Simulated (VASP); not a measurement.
Here is a VASP 6.6.1 calculation.

Contents of POSCAR:

```
Ni
1.0
    0.0000000000      1.7609412349      1.7609412349
    1.7609412349      0.0000000000      1.7609412349
    1.7609412349      1.7609412349      0.0000000000
Ni
1
Direct
    0.0000000000      0.0000000000      0.0000000000
```

The input INCAR.step1:

```
PREC = Accurate
ENCUT = 520
ISMEAR = -1
SIGMA = 0.05
LREAL = False
LASPH = True
NELM = 150
ISPIN = 2
MAGMOM = 0.807
LMAXMIX = 4
NBANDS = 15
GGA = PE
ALGO = Normal
EDIFF = 1E-4
LWAVE = True
LCHARG = False
```

File INCAR.step2:

```
PREC = Accurate
ENCUT = 520
EDIFF = 1E-6
ISMEAR = -1
SIGMA = 0.05
LREAL = False
LASPH = True
NELM = 150
ALGO = Normal
ISIF = 2
LWAVE = False
LCHARG = False
ISPIN = 2
MAGMOM = 0.807
LORBIT = 11
LMAXMIX = 4
METAGGA = R2SCAN
LMIXTAU = True
NBANDS = 15
ISTART = 1
```

File KPOINTS:

```
regular mesh
0
Gamma
  25 25 25
```

Potentials or basis: VASP PAW PBE potentials, release 64 (Ni).

Run with:

```bash
$ cat potpaw_PBE.64/Ni/POTCAR > POTCAR
$ cp INCAR.step1 INCAR
$ mpirun -np 1 vasp_std > vasp.out
$ cp INCAR.step2 INCAR
$ mpirun -np 1 vasp_std > vasp.out
```

(1) Estimate the site moments.

(2) Predict the net moment.

(3) Estimate the pressure.

Results:

(1) Ni +0.76 μB.

(2) 0.74 μB per cell.

(3) -7.1 GPa.

Caveat: the cell stands under tension; the PAW data sets were made with another functional, which shifts forces and pressure a little.

The r2SCAN single point behind this took 17 min (wall time) on one MPI rank of Intel Xeon 8259CL. The host was shared, so the time is rough.
